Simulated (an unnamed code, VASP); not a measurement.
## One calculation of BAs, two programs

The input INCAR:

```
  ALGO = Normal
  DIPOL = 0.5 0.5 0.644
  EDIFF = 1E-6
  ENCUT = 420
  GGA = PE
  GGA_COMPAT = False
  IDIPOL = 3
  ISIF = 2
  ISMEAR = 0
  LASPH = True
  LCHARG = True
  LDIPOL = True
  LNONCOLLINEAR = True
  LORBIT = 11
  LORBMOM = True
  LREAL = False
  LSORBIT = True
  LVACPOTAV = True
  LVHAR = True
  LWAVE = False
  MAGMOM = 0 0 0 0 0 0
  NBANDS = 20
  NELM = 200
  NELMDL = -8
  PREC = Accurate
  SIGMA = 0.04
```

KPOINTS

```
k-points
0
Gamma
  12 12 1
```

Contents of POSCAR:

```
BAs
1.0
    3.3719663550      0.0000000000      0.0000000000
   -1.6859831775      2.9202085242      0.0000000000
    0.0000000000      0.0000000000     21.0600000000
B As
1 1
Direct
    0.3333333333      0.6666666667      0.6451320145
    0.0000000000      0.0000000000      0.6436362220
```

Input for the unnamed code:

```yaml
crystal:
  lattice:
    - [3.371966355, 0.0, 0.0]
    - [-1.6859831775, 2.9202085242, 0.0]
    - [0.0, 0.0, 21.06]
  atoms:
    - { symbol: B, position: [0.3333333333, 0.6666666667, 0.6451320145] }
    - { symbol: As, position: [0.0, 0.0, 0.643636222] }
basis:
  ecutwfc: 420
kpoints:
  mp_grid: { grid: [12, 12, 1] }
hamiltonian:
  xc: pbe
  pseudopotentials: { kind: paw_fr, paw: { folder: soft_1 } }
scf:
  occupations: { method: gaussian, width: 0.04 }
  n_extra_bands: 12
  max_iter: 160
output:
  forces: true
  eigenvalues: true
  write_density: true
  write_potential: true
  elf: true
  volumetric_format: npy
magnetization:
  noncollinear: true
  spin_orbit: true
efield:
  axis: 3
  dipole_correction: true
```

Alike in both runs: task single point; functional PBE; k mesh 12 × 12 × 1; occupations gaussian, width 0.04 eV; non-collinear spin, spin-orbit coupling.

|  | VASP | unnamed code |
| --- | --- | --- |
| version | VASP 6.6.1 | unnamed code |
| potentials or method | VASP PAW PBE potentials, release 64 (B, As) | plane waves, PAW |
| plane-wave cutoff (eV) | 420 | 420 |
| valence electrons in the cell | 8 | 18 |

```tsv
	VASP	unnamed code	unnamed code less VASP
rms of the force components (eV/Å)	0.020	0.022	+0.0013
```

Atom by atom the forces differ by 0.001 eV/Å (rms over components). The functional is the same, so the differences come from potentials, cutoffs and numerics. VASP's potentials hold 8 valence electrons a cell and the unnamed code's 18, so a difference there can come from the potentials and not from the codes. The unnamed code's warnings: xc potential rough in thin density.

Run times:

- unnamed code: 9 s of wall time on 2 threads of an Intel Xeon 6975P-C (Granite Rapids), started by `dft run input.yaml --threads 2 --pin off --max-ram 5120MiB --backend cpu --events-out ev --progress --plain --runs-dir out`.

Each run was timed once on a shared host, so it is rough. A run may also have computed things that aren't shown. The unnamed code was a development build. These times show the scale of the cost.
